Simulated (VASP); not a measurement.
The system is KMgF3.

```
K Mg F
1.0
     3.98024    0.00000    0.00000
     0.00000    3.98024    0.00000
     0.00000    0.00000    3.98024
K Mg F
1 1 3
Cartesian
  1.9901 1.9901 1.9901
  0.0000 0.0000 0.0000
  1.9901 0.0000 0.0000
  0.0000 1.9901 0.0000
  0.0000 0.0000 1.9901
```

Program: VASP 6.6.1. Alike in all runs: task single point; no spin polarisation; cell as given; k mesh 6 × 6 × 6; cutoff (eV) 520.

Task: Order these runs on this cell by their pressure, lowest first.
A. level PBE; potentials or basis VASP PAW PBE potentials, release 64 (K_sv, Mg, F); smearing fermi-dirac 0.02 eV
B. level r2SCAN; potentials or basis VASP PAW PBE potentials, release 64 (K_sv, Mg, F); smearing gaussian 0.01 eV
C. level LDA; potentials or basis VASP PAW LDA potentials, release 64 (K_sv, Mg, F); smearing gaussian 0.01 eV

Result: C (-5.0 GPa), B (-0.6 GPa), A (3.7 GPa).

Caveats: the cell stands under tension (at least some runs); the cell stands under pressure (at least some runs); the PAW data sets were made with another functional, which shifts forces and pressure a little (at least some runs).

Wall-clock times with 5 atoms in the input: LDA single point, 24 s; PBE single point, 30 s; r2SCAN single point, 1.8 min. They ran on one MPI rank of Intel Xeon Platinum 8259CL (Skylake/Cascade Lake). Launch command: `mpirun -np 1 vasp_std > vasp.out`. This isn't a like-for-like benchmark. The hosts were shared with other jobs.
